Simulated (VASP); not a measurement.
A run of VASP 6.6.1 is set up as follows.

Contents of INCAR:

```
SYSTEM = BeTe2
  PREC = Accurate
  ENCUT = 600
  EDIFF = 1E-6
  ISMEAR = 0
  SIGMA = 0.2
  LREAL = .False.
  LASPH = .True.
  NELM = 120
  ALGO = Normal
  ISIF = 2
  LWAVE = .False.
  LCHARG = .False.
  GGA = PE
  NBANDS = 23
  GGA_COMPAT = .False.
```

File KPOINTS:

```
Automatic mesh
0
Gamma
  3 3 4
  0 0 0
```

File POSCAR:

```
BeTe2
1.0
    5.3930656373      0.0000000000      0.0000000000
    0.0000000000      6.6224867222      0.0000000000
    0.0000000000      0.0000000000      3.9597425196
Be Te
2 4
Direct
    0.5000000000      0.5000000000      0.5000000000
    0.0000000000      0.0000000000      0.0000000000
    0.2877386838      0.8687979202      0.5000000000
    0.7122613162      0.1312020798      0.5000000000
    0.7877386838      0.6312020798      0.0000000000
    0.2122613162      0.3687979202      0.0000000000
```

Potentials or basis: VASP PAW PBE potentials, release 64 (Be, Te).

The run is started by

```sh
$ cat potpaw_PBE.64/Be/POTCAR potpaw_PBE.64/Te/POTCAR > POTCAR
$ mpirun -np 1 vasp_std > vasp.out
```

Problem. What does it give for the pressure?

Solution. 0.0 GPa.

Problem. What does it give for the band gap on the k mesh?

Solution. Zero (bands 14 and 15 overlap by 0.34 eV).

Forces in eV/Å, atoms in the order of the input:
```
Be   0.000  0.000  0.000
Be   0.000  0.000  0.000
Te  -0.020  0.023  0.000
Te   0.020 -0.023  0.000
Te  -0.020 -0.023  0.000
Te   0.020  0.023  0.000
```

Caveat: the k points lie up to 0.40 Å⁻¹ apart; semilocal functionals underestimate gaps, and a narrow one can read as zero; spin-orbit coupling is left out, which moves the levels of the heavy elements.

Run time: the PBE single point behind this (6 atoms in its input) took 40 s (wall time) on one MPI rank of Intel Xeon 8481C. The host was shared, so the time is rough.
